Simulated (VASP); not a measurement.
# Al2Cu (Pmm2) in VASP: single point with r2SCAN

Aim: the single point of Al2Cu with r2SCAN.

All numbers are computed with VASP 6.6.1; they aren't measurements. Logs are shortened: lines on timing, memory, paths and dates and some standing lists are left out, and cuts for length are marked.

### 1 The cell of the first run

Symmetry: Pmm2, No. 25, orthorhombic system. The conventional cell has a = 2.851 Å, b = 4.088 Å, c = 13.264 Å, α = 90.00°, β = 90.00°, γ = 90.00°. Within 3.4 Å of Al (site symmetry mm2) lie 4 Cu at 2.49 to 3.36 Å and 4 Al at 2.85 to 2.89 Å. Within 3.3 Å of Al (site symmetry mm2) lie 4 Cu at 2.49 Å and 6 Al at 2.85 to 2.89 Å. Al (site symmetry mm2) has 4 Cu at 2.49 Å and 6 Al at 2.85 to 2.89 Å within 3.3 Å. Al (site symmetry mm2) has 4 Cu at 2.49 Å and 4 Al at 2.85 to 2.89 Å within 3.3 Å. Within 3.3 Å of Al (site symmetry mm2) lie 4 Cu at 2.49 Å and 6 Al at 2.85 to 2.89 Å. Within 3.3 Å of Al (site symmetry mm2) lie 4 Cu at 2.49 Å and 6 Al at 2.85 to 2.89 Å. Cu (site symmetry mm2) has 8 Al at 2.49 Å and 2 Cu at 2.85 Å within 3.3 Å. Cu (site symmetry mm2) has 8 Al at 2.49 Å and 2 Cu at 2.85 Å within 3.3 Å.

### 2 Single point, r2SCAN (the distance across one plane changed)

File POSCAR:

```
Al2Cu
1.0
    0.0000000000     -4.0880282815      0.0000000000
    0.0000000000      0.0000000000     -2.8513253939
   13.2640848444      0.0000000000      0.0000000000
Al Cu
6 3
Direct
    0.0000000000      0.5000000000      0.0770352935
    0.0000000000      0.5000000000      0.3852381080
    0.0000000000      0.5000000000      0.6934409226
    0.5000000000      0.5000000000      0.8475423299
    0.5000000000      0.5000000000      0.2311367008
    0.5000000000      0.5000000000      0.5393395153
    0.0000000000      0.0000000000      0.2311367008
    0.0000000000      0.0000000000      0.5393395153
    0.0000000000      0.0000000000      0.8475423299
```

File INCAR.step1:

```
  PREC = Accurate
  ENCUT = 520
  ISMEAR = 0
  SIGMA = 0.15
  LREAL = F
  LASPH = T
  NELM = 60
  NBANDS = 36
  GGA = PE
  ALGO = Normal
  EDIFF = 1E-4
  LWAVE = T
  LCHARG = F
  KPAR = 4
```

File INCAR.step2:

```
  PREC = Accurate
  ENCUT = 520
  EDIFF = 1E-6
  ISMEAR = 0
  SIGMA = 0.15
  LREAL = F
  LASPH = T
  NELM = 60
  ALGO = Normal
  ISIF = 2
  LWAVE = F
  LCHARG = T
  METAGGA = R2SCAN
  LMIXTAU = T
  LVHAR = T
  NBANDS = 36
  ISTART = 1
  KPAR = 4
```

File KPOINTS:

```
Automatic mesh
0
Gamma
  11 16 4
```

Potentials or basis: VASP PAW PBE potentials, release 64 (Al, Cu).

Run with:

```sh
> cat potpaw_PBE.64/Al/POTCAR potpaw_PBE.64/Cu/POTCAR > POTCAR
> cp INCAR.step1 INCAR
> mpirun -np 4 vasp_std > vasp.out
> cp INCAR.step2 INCAR
> mpirun -np 4 vasp_std > vasp.out
```

OUTCAR:

```text
PREC = Accurate
   ENCUT = 520
   EDIFF = 1E-6
   ISMEAR = 0
   LREAL = F
   LASPH = T
   NELM = 60
   ISIF = 2
   METAGGA = R2SCAN
   ISTART = 1

 ion  position               nearest neighbor table
   1  0.000  0.500  0.077-   7 2.49   7 2.49   5 2.89   5 2.89
   2  0.000  0.500  0.385-   7 2.49   7 2.49   8 2.49   8 2.49   5 2.89   5 2.89   6 2.89   6 2.89

   3  0.000  0.500  0.693-   8 2.49   8 2.49   9 2.49   9 2.49   6 2.89   6 2.89   4 2.89   4 2.89

   4  0.500  0.500  0.848-   9 2.49   9 2.49   9 2.49   9 2.49   3 2.89   3 2.89
   5  0.500  0.500  0.231-   7 2.49   7 2.49   7 2.49   7 2.49   2 2.89   2 2.89   1 2.89   1 2.89

   6  0.500  0.500  0.539-   8 2.49   8 2.49   8 2.49   8 2.49   2 2.89   3 2.89   2 2.89   3 2.89

   7  0.000  0.000  0.231-   2 2.49   2 2.49   5 2.49   5 2.49   5 2.49   5 2.49   1 2.49   1 2.49

   8  0.000  0.000  0.539-   6 2.49   6 2.49   6 2.49   6 2.49   3 2.49   3 2.49   2 2.49   2 2.49

   9  0.000  0.000  0.848-   4 2.49   4 2.49   4 2.49   4 2.49   3 2.49   3 2.49

  LATTYP: Found a simple orthorhombic cell.
 ALAT       =     2.8513253939
 B/A-ratio  =     1.4337291318
 C/A-ratio  =     4.6519014886

  Lattice vectors:

 A1 = (   0.0000000000,   0.0000000000,   2.8513253939)
 A2 = (   0.0000000000,  -4.0880282815,   0.0000000000)
 A3 = (  13.2640848444,   0.0000000000,   0.0000000000)

Analysis of symmetry for initial positions (statically):
=====================================================================
 Subroutine PRICEL returns:
 Original cell was already a primitive cell.

 Routine SETGRP: Setting up the symmetry group for a
 simple orthorhombic supercell.

 Subroutine GETGRP returns: Found  4 space group operations
 (whereof  4 operations were pure point group operations)
 out of a pool of  8 trial point group operations.

The static configuration has the point symmetry C_2v.

Analysis of symmetry for dynamics (positions and initial velocities):
=====================================================================
 Subroutine PRICEL returns:
 Original cell was already a primitive cell.

 Routine SETGRP: Setting up the symmetry group for a
 simple orthorhombic supercell.

 Subroutine GETGRP returns: Found  4 space group operations
 (whereof  4 operations were pure point group operations)
 out of a pool of  8 trial point group operations.

The dynamic configuration has the point symmetry C_2v.

 Subroutine INISYM returns: Found  4 space group operations
 (whereof  4 operations are pure point group operations),
 and found     1 'primitive' translations

----------------------------------------------------------------------------------------

                                     Primitive cell

  volume of cell :     154.6101

  direct lattice vectors                    reciprocal lattice vectors
     0.000000000 -4.088028281  0.000000000     0.000000000 -0.244616703  0.000000000
     0.000000000  0.000000000 -2.851325394     0.000000000  0.000000000 -0.350714093
    13.264084844  0.000000000  0.000000000     0.075391556  0.000000000  0.000000000

  length of vectors
     4.088028281  2.851325394 13.264084844     0.244616703  0.350714093  0.075391556

  position of ions in fractional coordinates (direct lattice)
     0.000000000  0.500000000  0.077035294
     0.000000000  0.500000000  0.385238108
     0.000000000  0.500000000  0.693440923
     0.500000000  0.500000000  0.847542330
     0.500000000  0.500000000  0.231136701
     0.500000000  0.500000000  0.539339515
     0.000000000  0.000000000  0.231136701
     0.000000000  0.000000000  0.539339515
     0.000000000  0.000000000  0.847542330

  ion indices of the primitive-cell ions
   primitive index   ion index
                 1           1
                 2           2
                 3           3
                 4           4
                 5           5
                 6           6
                 7           7
                 8           8
                 9           9

----------------------------------------------------------------------------------------

 KPOINTS: Automatic mesh

Automatic generation of k-mesh.
 Grid dimensions read from file:
 generate k-points for:   11   16    4

 Generating k-lattice:

  Cartesian coordinates                     Fractional coordinates (reciprocal lattice)
     0.000000000 -0.022237882  0.000000000     0.090909091  0.000000000  0.000000000
     0.000000000  0.000000000 -0.021919631     0.000000000  0.062500000  0.000000000
     0.018847889  0.000000000  0.000000000     0.000000000  0.000000000  0.250000000

  Length of vectors
     0.022237882  0.021919631  0.018847889

  Shift w.r.t. Gamma in fractional coordinates (k-lattice)
     0.000000000  0.000000000  0.000000000

 Subroutine IBZKPT returns following result:
 ===========================================

 Found    162 irreducible k-points:

 Following reciprocal coordinates:
            Coordinates               Weight
  0.000000  0.000000  0.000000      1.000000
  0.090909  0.000000  0.000000      2.000000
  0.181818  0.000000  0.000000      2.000000
  0.272727  0.000000  0.000000      2.000000
  0.363636  0.000000  0.000000      2.000000
  0.454545  0.000000  0.000000      2.000000
[... 16 lines left out ...]
  0.363636  0.187500  0.000000      4.000000
  0.454545  0.187500  0.000000      4.000000
 [... further k-points ...]
   k-points           NKPTS =    162   k-points in BZ     NKDIM =    162   number of bands    NBANDS=     36
   number of dos      NEDOS =    301   number of ions     NIONS =      9
   total plane-waves  NPLWV =  72000
   dimension x,y,z NGX =    30 NGY =   24 NGZ =  100
   dimension x,y,z NGXF=    60 NGYF=   48 NGZF=  200
   ions per type =               6   3
   NGX,Y,Z   is equivalent  to a cutoff of  12.20, 13.99, 12.53 a.u.
   NGXF,Y,Z  is equivalent  to a cutoff of  24.40, 27.99, 25.07 a.u.
 SYSTEM =  unknown system
   PREC   = accura    normal or accurate (medium, high low for compatibility)
   ISTART =      1    job   : 0-new  1-cont  2-samecut
   ICHARG =      0    charge: 1-file 2-atom 10-const
   ISPIN  =      1    spin polarized calculation?
   LNONCOLLINEAR =      F non collinear calculations
   LSORBIT =      F    spin-orbit coupling
   LASPH  =      T    aspherical Exc in radial PAW
   ENCUT  =  520.0 eV  38.22 Ry    6.18 a.u.   7.60  5.30 24.66*2*pi/ulx,y,z
   NELM   =     60;   NELMIN=  2; NELMDL=  0     # of ELM steps
   EDIFF  = 0.1E-05   stopping-criterion for ELM
   LREAL  =      F    real-space projection
   EDIFFG = 0.1E-04   stopping-criterion for IOM
   NSW    =      0    number of steps for IOM
   IBRION =     -1    ionic relax: 0-MD 1-quasi-New 2-CG
   NFREE  =      0    steps in history (QN), initial steepest desc. (CG)
   ISIF   =      2    stress and relaxation
   ISYM   =      2    0-nonsym 1-usesym 2-fastsym
   POTIM  = 0.5000    time-step for ionic-motion
   TEBEG  =    0.0;   TEEND  =   0.0 temperature during run
   PSTRESS=    0.0 pullay stress
   NELECT =      51.0000    total number of electrons
   NUPDOWN=      -1.0000    fix difference up-down
   EMIN   =  10.00;   EMAX   =-10.00  energy-range for DOS
   EFERMI =   0.00;   METHOD = LEGACY
   ISMEAR =     0;   SIGMA  =   0.15  broadening in eV -4-tet -1-fermi 0-gaus
   EFERMI_NEDOS =   21; number of points for ismear=-14 and -15
   IALGO  =     38    algorithm
   IMIX   =      4    mixing-type and parameters
     AMIX     =   0.40;   BMIX     =  1.00
     AMIX_MAG =   1.60;   BMIX_MAG =  1.00
  volume/ion in A,a.u.               =      17.18       115.93
  Fermi-wavevector in a.u.,A,eV,Ry     =   1.131147  2.137557 17.408555  1.279493
  Thomas-Fermi vector in A             =   2.267845
   LORBIT       =      0    0 simple, 1 ext, 2 COOP (PROOUT), +10 PAW based schemes
   METAGGA = R2SCAN    functional components
   LHFCALC =     F    Hartree Fock is set to
   AEXX    =    0.0000 exact exchange contribution
   IVDW    =     0    specifies the selected vdW correction
   LEPSILON=     F    determine dielectric tensor
   LRPA    =     F    only Hartree local field effects (RPA)
 non-spin polarized calculation
 Gauss-broadening in eV      SIGMA  =   0.15
  energy-cutoff  :      520.00
  volume of cell :      154.61
 maximum number of plane-waves:      4196
   NGX = 15   NGY = 11   NGZ = 49

 number of electron      50.9999961 magnetization

 Free energy of the ion-electron system (eV)
  ---------------------------------------------------
  ext. energy  EPLUGINS =         0.00000000
  ---------------------------------------------------
  free energy    TOTEN  =       -72.22626190 eV

  energy without entropy =      -72.19210149  energy(sigma->0) =      -72.20918170

 E-fermi :   6.4691     XC(G=0): -10.8047

 val. band max:        6.4579159433   @ k =   0.4545   0.4375   0.5000
 cond. band min:       6.4721957810   @ k =   0.0909   0.3750   0.5000
 fundamental gap:      0.0142798377
 Fermi energy:         6.4691229124

 k-point     1 :       0.0000    0.0000    0.0000
  band No.  band energies     occupation
      1      -4.5643      2.00000
      2      -3.8587      2.00000
      3      -3.1418      2.00000
      4      -0.8336      2.00000
      5      -0.1547      2.00000
      6       0.8435      2.00000
[... 28 lines left out ...]
     35      12.3065      0.00000
     36      12.9620      0.00000

 k-point     2 :       0.0909    0.0000    0.0000
  band No.  band energies     occupation
      1      -4.4897      2.00000
      2      -3.7835      2.00000
      3      -3.0650      2.00000
      4      -0.7742      2.00000
      5      -0.1037      2.00000
      6       0.8084      2.00000
[... 28 lines left out ...]
     35      11.7632      0.00000
     36      12.0350      0.00000
[... 817 lines left out ...]
     35      12.6541      0.00000
     36      12.9037      0.00000

 k-point    24 :       0.4545    0.1875    0.0000
  band No.  band energies     occupation
      1      -2.2951      2.00000
      2      -1.5606      2.00000
      3      -0.8751      2.00000
      4      -0.7693      2.00000
      5      -0.3555      2.00000
      6       0.1035      2.00000
[... 28 lines left out ...]
     35      12.3376      0.00000
     36      12.7201      0.00000

 [... further k-points ...]

------------------------ aborting loop because EDIFF is reached ----------------------------------------

  FORCE on cell =-STRESS in cart. coord.  units (eV):
  Direction    XX          YY          ZZ          XY          YZ          ZX
  --------------------------------------------------------------------------------------
  -------------------------------------------------------------------------------------
  Total       -3.1535120      0.1316289     -3.0309283      0.0000000      0.0000000      0.0000000
  in kB      -32.6788751      1.3640293    -31.4085779      0.0000000      0.0000000      0.0000000
  external PRESSURE =     -20.9078079 kB  Pullay stress =       0.0000000 kB

 VOLUME and BASIS-vectors are now :
 -----------------------------------------------------------------------------
  energy-cutoff  :      520.00
  volume of cell :      154.61
      direct lattice vectors                 reciprocal lattice vectors
     0.000000000 -4.088028281  0.000000000     0.000000000 -0.244616703  0.000000000
     0.000000000  0.000000000 -2.851325394     0.000000000  0.000000000 -0.350714093
    13.264084844  0.000000000  0.000000000     0.075391556  0.000000000  0.000000000

 POSITION                                       TOTAL-FORCE (eV/Angst)
 -----------------------------------------------------------------------------------
      1.02180      0.00000     -1.42566        -0.946927      0.000000      0.000000
      5.10983      0.00000     -1.42566        -0.048004      0.000000      0.000000
      9.19786      0.00000     -1.42566         0.200362      0.000000      0.000000
     11.24187     -2.04401     -1.42566         0.112627      0.000000      0.000000
      3.06582     -2.04401     -1.42566        -0.000874      0.000000      0.000000
      7.15385     -2.04401     -1.42566         0.091297      0.000000      0.000000
      3.06582      0.00000      0.00000        -0.037942      0.000000      0.000000
      7.15385      0.00000      0.00000        -0.021386      0.000000      0.000000
     11.24187      0.00000      0.00000         0.650848      0.000000      0.000000
 -----------------------------------------------------------------------------------
    total drift:                                0.010340      0.000000     -0.000000

  FREE ENERGIE OF THE ION-ELECTRON SYSTEM (eV)
  ---------------------------------------------------
  free  energy   TOTEN  =       -72.2262618998 eV

  energy  without entropy=      -72.1921014941  energy(sigma->0) =      -72.20918170
```

It took 22 min on 4 MPI ranks of Oxide Virtual Turin-like, shared host; peak memory 0.76 GiB.

What came out:

| Quantity | Value |
| --- | --- |
| Free energy | -72.2263 eV |
| Pressure | -2.1 GPa |
| Largest force | 0.947 eV/Å |
| Band gap on the k mesh | zero (an odd number of electrons rules out a gap without spin polarisation) |

Forces on the atoms (eV/Å):
```
Al  -0.947  0.000  0.000
Al  -0.048  0.000  0.000
Al   0.200  0.000  0.000
Al   0.113  0.000  0.000
Al  -0.001  0.000  0.000
Al   0.091  0.000  0.000
Cu  -0.038  0.000  0.000
Cu  -0.021  0.000  0.000
Cu   0.651  0.000  0.000
```

Levels at points of the mesh, in eV from the Fermi level:
| k point | band 22 | band 23 | band 24 | band 25 | band 26 | band 27 | band 28 | band 29 |
| --- | --- | --- | --- | --- | --- | --- | --- | --- |
| (0.00, 0.00, 0.00) | -2.43 | -1.76 | -1.10 | -0.98 | 0.74 | 1.15 | 1.80 | 2.21 |
| (0.00, 0.50, 0.00) | -1.78 | -1.25 | -1.02 | -0.78 | 2.08 | 2.41 | 2.64 | 2.77 |
| (0.00, 0.00, 0.50) | -2.39 | -1.87 | -1.00 | -0.02 | 0.57 | 1.31 | 1.86 | 2.04 |
| (0.00, 0.50, 0.50) | -2.19 | -1.63 | -0.04 | 0.25 | 0.76 | 0.76 | 2.92 | 3.07 |

Caveat: the cell differs from its parent crystal (the distance across one plane changed); the PAW data sets were made with another functional, which shifts forces and pressure a little.
